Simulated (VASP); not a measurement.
# W2Se3S (an interface model) in VASP: single point with PBEsol+D3(BJ)

Aim: the single point of W2Se3S (an interface model) with PBEsol+D3(BJ).

Program: VASP 6.6.1. These are calculated values, not measurements. Logs are shortened: lines on timing, memory, paths and dates and some standing lists are left out, and cuts for length are marked.

## (1) The cell of the first run

The cell holds layers of an interface, 6 atoms: a = 3.211 Å, b = 3.211 Å, c = 24.760 Å, α = 90.00°, β = 90.00°, γ = 120.00°.

## (2) Single point, PBEsol+D3(BJ)

Input file INCAR:

```
SYSTEM = W2Se3S
ALGO     = Normal         ! electronic algorithm
DIPOL    = 0.5 0.5 0.501
EDIFF    = 1E-6           ! SCF threshold, eV
ENCUT    = 400            ! plane-wave cutoff, eV
GGA      = PS             ! functional
GGA_COMPAT= .False.      
IDIPOL   = 3            
ISIF     = 2              ! what is computed and relaxed
ISMEAR   = 0              ! smearing method
IVDW     = 12             ! dispersion correction
LASPH    = .True.         ! aspherical terms in the spheres
LCHARG   = .False.        ! write CHGCAR
LDIPOL   = .True.       
LREAL    = .False.        ! projectors in reciprocal space
LWAVE    = .False.        ! write WAVECAR
NBANDS   = 35             ! bands
NELM     = 120            ! most SCF steps
NELMDL   = -8           
PREC     = Accurate       ! precision mode
SIGMA    = 0.04           ! smearing width, eV
```

Input file KPOINTS:

```
k-points
0
Gamma
  12 12 1
  0 0 0
```

Input file POSCAR:

```
W2Se3S
1.0
    3.2108863890      0.0000000000      0.0000000000
   -1.6054431945      2.7807091815      0.0000000000
    0.0000000000      0.0000000000     24.7600000000
Se W S
3 2 1
Direct
    0.6666666667      0.3333333333      0.3098737783
    0.6666666667      0.3333333333      0.4463334259
    0.0000000000      0.0000000000      0.6904714211
    0.3333333333      0.6666666667      0.3782193866
    0.3333333333      0.6666666667      0.6217528830
    0.0000000000      0.0000000000      0.5602150179
```

Potentials or basis: VASP PAW PBE potentials, release 64 (Se, W_sv, S).

Command:

```sh
> cat potpaw_PBE.64/Se/POTCAR potpaw_PBE.64/W_sv/POTCAR potpaw_PBE.64/S/POTCAR > POTCAR
> mpirun -np 1 vasp_std > vasp.out
```

OUTCAR:

```text
SYSTEM = W2Se3S
   EDIFF = 1E-6
   ENCUT = 400
   GGA = PS
   ISIF = 2
   ISMEAR = 0
   IVDW = 12
   LASPH = .True.
   LREAL = .False.
   NELM = 120
   NELMDL = -8
   PREC = Accurate
 IVDW          = 12

 ion  position               nearest neighbor table
   1  0.667  0.333  0.310-   4 2.51   4 2.51   4 2.51
   2  0.667  0.333  0.446-   4 2.51   4 2.51   4 2.51
   3  0.000  0.000  0.690-   5 2.52   5 2.52   5 2.52
   4  0.333  0.667  0.378-   2 2.51   2 2.51   2 2.51   1 2.51   1 2.51   1 2.51
   5  0.333  0.667  0.622-   6 2.40   6 2.40   6 2.40   3 2.52   3 2.52   3 2.52
   6  0.000  0.000  0.560-   5 2.40   5 2.40   5 2.40

  LATTYP: Found a hexagonal cell.
 ALAT       =     3.2108863890
 C/A-ratio  =     7.7112662986

  Lattice vectors:

 A1 = (   3.2108863890,   0.0000000000,   0.0000000000)
 A2 = (  -1.6054431945,   2.7807091815,   0.0000000000)
 A3 = (   0.0000000000,   0.0000000000,  24.7600000000)

Analysis of symmetry for initial positions (statically):
=====================================================================
 Subroutine PRICEL returns:
 Original cell was already a primitive cell.

 Routine SETGRP: Setting up the symmetry group for a
 hexagonal supercell.

 Subroutine GETGRP returns: Found  6 space group operations
 (whereof  6 operations were pure point group operations)
 out of a pool of 24 trial point group operations.

The static configuration has the point symmetry C_3v.

Analysis of symmetry for dynamics (positions and initial velocities):
=====================================================================
 Subroutine PRICEL returns:
 Original cell was already a primitive cell.

 Routine SETGRP: Setting up the symmetry group for a
 hexagonal supercell.

 Subroutine GETGRP returns: Found  6 space group operations
 (whereof  6 operations were pure point group operations)
 out of a pool of 24 trial point group operations.

The dynamic configuration has the point symmetry C_3v.

 Subroutine INISYM returns: Found  6 space group operations
 (whereof  6 operations are pure point group operations),
 and found     1 'primitive' translations

----------------------------------------------------------------------------------------

                                     Primitive cell

  volume of cell :     221.0707

  direct lattice vectors                    reciprocal lattice vectors
     3.210886389  0.000000000  0.000000000     0.311440481  0.179810245  0.000000000
    -1.605443195  2.780709181  0.000000000     0.000000000  0.359620491  0.000000000
     0.000000000  0.000000000 24.760000000     0.000000000  0.000000000  0.040387722

  length of vectors
     3.210886389  3.210886389 24.760000000     0.359620491  0.359620491  0.040387722

  position of ions in fractional coordinates (direct lattice)
     0.666666667  0.333333333  0.309873778
     0.666666667  0.333333333  0.446333426
     0.000000000  0.000000000  0.690471421
     0.333333333  0.666666667  0.378219387
     0.333333333  0.666666667  0.621752883
     0.000000000  0.000000000  0.560215018

  ion indices of the primitive-cell ions
   primitive index   ion index
                 1           1
                 2           2
                 3           3
                 4           4
                 5           5
                 6           6

----------------------------------------------------------------------------------------

 KPOINTS: k-points

Automatic generation of k-mesh.
 Grid dimensions read from file:
 generate k-points for:   12   12    1

 Generating k-lattice:

  Cartesian coordinates                     Fractional coordinates (reciprocal lattice)
     0.025953373  0.014984187  0.000000000     0.083333333  0.000000000  0.000000000
     0.000000000  0.029968374  0.000000000     0.000000000  0.083333333  0.000000000
     0.000000000  0.000000000  0.040387722     0.000000000  0.000000000  1.000000000

  Length of vectors
     0.029968374  0.029968374  0.040387722

  Shift w.r.t. Gamma in fractional coordinates (k-lattice)
     0.000000000  0.000000000  0.000000000

 Subroutine IBZKPT returns following result:
 ===========================================

 Found     19 irreducible k-points:

 Following reciprocal coordinates:
            Coordinates               Weight
  0.000000  0.000000  0.000000      1.000000
  0.083333  0.000000  0.000000      6.000000
  0.166667  0.000000  0.000000      6.000000
  0.250000  0.000000  0.000000      6.000000
  0.333333  0.000000  0.000000      6.000000
  0.416667  0.000000  0.000000      6.000000
[... 11 lines left out ...]
  0.333333  0.250000  0.000000     12.000000
  0.333333  0.333333  0.000000      2.000000
   k-points           NKPTS =     19   k-points in BZ     NKDIM =     19   number of bands    NBANDS=     35
   number of dos      NEDOS =    301   number of ions     NIONS =      6
   total plane-waves  NPLWV =  93312
   dimension x,y,z NGX =    24 NGY =   24 NGZ =  162
   dimension x,y,z NGXF=    48 NGYF=   48 NGZF=  324
   ions per type =               3   2   1
   NGX,Y,Z   is equivalent  to a cutoff of  12.43, 12.43, 10.88 a.u.
   NGXF,Y,Z  is equivalent  to a cutoff of  24.85, 24.85, 21.75 a.u.
 SYSTEM =  W2Se3S
   PREC   = accura    normal or accurate (medium, high low for compatibility)
   ISTART =      0    job   : 0-new  1-cont  2-samecut
   ICHARG =      2    charge: 1-file 2-atom 10-const
   ISPIN  =      1    spin polarized calculation?
   LNONCOLLINEAR =      F non collinear calculations
   LSORBIT =      F    spin-orbit coupling
   LASPH  =      T    aspherical Exc in radial PAW
   ENCUT  =  400.0 eV  29.40 Ry    5.42 a.u.   5.24  5.24 40.38*2*pi/ulx,y,z
   NELM   =    120;   NELMIN=  2; NELMDL= -8     # of ELM steps
   EDIFF  = 0.1E-05   stopping-criterion for ELM
   LREAL  =      F    real-space projection
   EDIFFG = 0.1E-04   stopping-criterion for IOM
   NSW    =      0    number of steps for IOM
   IBRION =     -1    ionic relax: 0-MD 1-quasi-New 2-CG
   NFREE  =      0    steps in history (QN), initial steepest desc. (CG)
   ISIF   =      2    stress and relaxation
   ISYM   =      2    0-nonsym 1-usesym 2-fastsym
   POTIM  = 0.5000    time-step for ionic-motion
   TEBEG  =    0.0;   TEEND  =   0.0 temperature during run
   PSTRESS=    0.0 pullay stress
   NELECT =      52.0000    total number of electrons
   NUPDOWN=      -1.0000    fix difference up-down
   EMIN   =  10.00;   EMAX   =-10.00  energy-range for DOS
   EFERMI =   0.00;   METHOD = LEGACY
   ISMEAR =     0;   SIGMA  =   0.04  broadening in eV -4-tet -1-fermi 0-gaus
   EFERMI_NEDOS =   21; number of points for ismear=-14 and -15
   IALGO  =     38    algorithm
   IMIX   =      4    mixing-type and parameters
     AMIX     =   0.40;   BMIX     =  1.00
     AMIX_MAG =   1.60;   BMIX_MAG =  1.00
  volume/ion in A,a.u.               =      36.85       248.64
  Fermi-wavevector in a.u.,A,eV,Ry     =   1.010568  1.909697 13.894920  1.021248
  Thomas-Fermi vector in A             =   2.143565
   LORBIT       =      0    0 simple, 1 ext, 2 COOP (PROOUT), +10 PAW based schemes
   GGA     = PS    functional components
   LHFCALC =     F    Hartree Fock is set to
   AEXX    =    0.0000 exact exchange contribution
   IVDW    =    12    specifies the selected vdW correction
   LEPSILON=     F    determine dielectric tensor
   LRPA    =     F    only Hartree local field effects (RPA)
 non-spin polarized calculation
 Gauss-broadening in eV      SIGMA  =   0.04
  energy-cutoff  :      400.00
  volume of cell :      221.07
 maximum number of plane-waves:      4040
 NGX is ok and might be reduce to    24
   NGX = 11   NGY = 11   NGZ = 81

 number of electron      52.0000010 magnetization

 dipolmoment           0.000000      0.000000     -0.027094 electrons x Angstroem

 Free energy of the ion-electron system (eV)
  ---------------------------------------------------
  ext. energy  EPLUGINS =         0.00000000
  ---------------------------------------------------
  free energy    TOTEN  =       -47.37448853 eV

  energy without entropy =      -47.37448853  energy(sigma->0) =      -47.37448853

 E-fermi :   1.5258     XC(G=0):  -6.0982

 val. band max:        1.3328263370   @ k =   0.0000   0.0000   0.0000
 cond. band min:       2.3158078717   @ k =   0.3333   0.3333   0.0000
 fundamental gap:      0.9829815347
 Fermi energy:         1.5257869181

 k-point     1 :       0.0000    0.0000    0.0000
  band No.  band energies     occupation
      1     -73.3584      2.00000
      2     -72.7463      2.00000
      3     -37.6370      2.00000
      4     -37.4626      2.00000
      5     -37.4626      2.00000
      6     -37.0619      2.00000
[... 27 lines left out ...]
     34       4.5094      0.00000
     35       5.1266      0.00000

 k-point     2 :       0.0833    0.0000    0.0000
  band No.  band energies     occupation
      1     -73.3574      2.00000
      2     -72.7453      2.00000
      3     -37.6331      2.00000
      4     -37.4837      2.00000
      5     -37.4675      2.00000
      6     -37.0579      2.00000
[... 27 lines left out ...]
     34       4.5482      0.00000
     35       5.3665      0.00000

 k-point     3 :       0.1667    0.0000    0.0000
  band No.  band energies     occupation
      1     -73.3546      2.00000
      2     -72.7425      2.00000
      3     -37.6224      2.00000
      4     -37.5408      2.00000
      5     -37.4809      2.00000
      6     -37.0469      2.00000
[... 27 lines left out ...]
     34       4.9666      0.00000
     35       5.8106      0.00000
[... 533 lines left out ...]
 k-point    18 :       0.3333    0.2500    0.0000
  band No.  band energies     occupation
      1     -73.3421      2.00000
      2     -72.7300      2.00000
      3     -37.7164      2.00000
      4     -37.6240      2.00000
      5     -37.5731      2.00000
      6     -37.0956      2.00000
[... 27 lines left out ...]
     34       5.9636      0.00000
     35       6.4620      0.00000

 k-point    19 :       0.3333    0.3333    0.0000
  band No.  band energies     occupation
      1     -73.3416      2.00000
      2     -72.7295      2.00000
      3     -37.6925      2.00000
      4     -37.6608      2.00000
      5     -37.5712      2.00000
      6     -37.0712      2.00000
[... 27 lines left out ...]
     34       6.1157      0.00000
     35       6.4196      0.00000

------------------------ aborting loop because EDIFF is reached ----------------------------------------

 vacuum level on the upper side and lower side of the slab       (xc-potential included)        -0.471         0.070

 Edisp (eV)   -2.19113

 E8    (eV) :    -1.4875

  FORCE on cell =-STRESS in cart. coord.  units (eV):
  Direction    XX          YY          ZZ          XY          YZ          ZX
  --------------------------------------------------------------------------------------
  -------------------------------------------------------------------------------------
  Total       0.26329     0.26329     0.30587     0.00000     0.00000     0.00000
  in kB       1.90819     1.90819     2.21678     0.00000     0.00000     0.00000
  external pressure =        2.01 kB  Pullay stress =        0.00 kB

 VOLUME and BASIS-vectors are now :
 -----------------------------------------------------------------------------
  energy-cutoff  :      400.00
  volume of cell :      221.07
      direct lattice vectors                 reciprocal lattice vectors
     3.210886389  0.000000000  0.000000000     0.311440481  0.179810245  0.000000000
    -1.605443195  2.780709181  0.000000000     0.000000000  0.359620491  0.000000000
     0.000000000  0.000000000 24.760000000     0.000000000  0.000000000  0.040387722

 POSITION                                       TOTAL-FORCE (eV/Angst)
 -----------------------------------------------------------------------------------
      1.60544      0.92690      7.67247        -0.000000     -0.000000     -0.066565
      1.60544      0.92690     11.05122         0.000000     -0.000000      0.063459
      0.00000      0.00000     17.09607         0.000000     -0.000000      0.063063
     -0.00000      1.85381      9.36471         0.000000     -0.000000     -0.001350
     -0.00000      1.85381     15.39460        -0.000000      0.000000     -0.037854
      0.00000      0.00000     13.87092         0.000000      0.000000     -0.020753
 -----------------------------------------------------------------------------------
    total drift:                                0.000000     -0.000000      0.000019

  FREE ENERGIE OF THE ION-ELECTRON SYSTEM (eV)
  ---------------------------------------------------
  free  energy   TOTEN  =       -49.5656195107 eV

  energy  without entropy=      -49.5656195107  energy(sigma->0) =      -49.56561951

 vacuum level on the upper side and lower side of the slab         5.533         6.091
```

Wall time 5.5 min (1 thread of Intel Xeon 8481C, shared host); peak memory 0.35 GiB.

What came out:

```
Free energy                : -49.5656 eV
Largest force              : 0.067 eV/Å
Band gap on the k mesh     : 0.98 eV (least direct gap 1.18 eV)
Dispersion energy per atom : -0.365 eV
```

Forces in eV/Å, atoms in the order of the input:
```
Se   0.000  0.000 -0.067
Se   0.000  0.000  0.063
Se   0.000  0.000  0.063
W    0.000  0.000 -0.001
W    0.000  0.000 -0.038
S    0.000  0.000 -0.021
```

Levels at points of the mesh, in eV from the valence-band top:
| k point | band 22 | band 23 | band 24 | band 25 | band 26 | band 27 | band 28 | band 29 | band 30 | band 31 |
| --- | --- | --- | --- | --- | --- | --- | --- | --- | --- | --- |
| (0.00, 0.00, 0.00) | -2.07 | -1.24 | -1.24 | -1.14 | 0.00 | 2.17 | 2.17 | 2.51 | 2.51 | 3.02 |
| (0.50, 0.00, 0.00) | -2.43 | -1.79 | -1.73 | -1.22 | -0.91 | 1.96 | 2.28 | 2.57 | 2.62 | 3.06 |

Caveat: the PAW data sets were made with another functional, which shifts forces and pressure a little; spin-orbit coupling is left out, which moves the levels of the heavy elements.
